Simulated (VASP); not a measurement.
A run of VASP 6.6.1:

File INCAR:

```
PREC = Accurate
ENCUT = 520
EDIFF = 1E-6
ISMEAR = 0
SIGMA = 0.1
LREAL = False
LASPH = True
NELM = 150
ALGO = Normal
ISIF = 2
LWAVE = False
LCHARG = False
ISPIN = 2
MAGMOM = 2 -2 0 0
LORBIT = 11
LMAXMIX = 4
LDAU = True
LDAUTYPE = 2
LDAUL = 2 -1
LDAUU = 4.38 0
LDAUJ = 0 0
LDAUPRINT = 1
GGA = PE
NBANDS = 32
```

KPOINTS

```
Automatic mesh
0
Gamma
  12 12 6
```

Contents of POSCAR:

```
MoS
1.0
    0.0000000000      2.9755887196      2.9755887196
    2.9755887196      0.0000000000      2.9755887196
    5.9511774392      5.9511774392      0.0000000000
Mo S
2 2
Direct
    1.0000000000      0.0000000000      0.0000000000
    1.0000000000      0.0000000000      0.5000000000
    0.2500000000      0.2500000000      0.1250000000
    0.2500000000      0.2500000000      0.6250000000
```

Potentials or basis: VASP PAW PBE potentials, release 64 (Mo_sv, S).

The run is started by

```console
$ cat potpaw_PBE.64/Mo_sv/POTCAR potpaw_PBE.64/S/POTCAR > POTCAR
$ mpirun -np 1 vasp_std > vasp.out
```

Hardware: 1 thread of Oxide Virtual Turin-like Processor, on a shared host.

Question: How long does it take, and how much memory?

Answer: Wall time 16 min on 1 thread of Oxide Virtual Turin-like Processor, on a shared host, peak memory 0.57 GiB. Counts: scf iterations 18, k points 98.
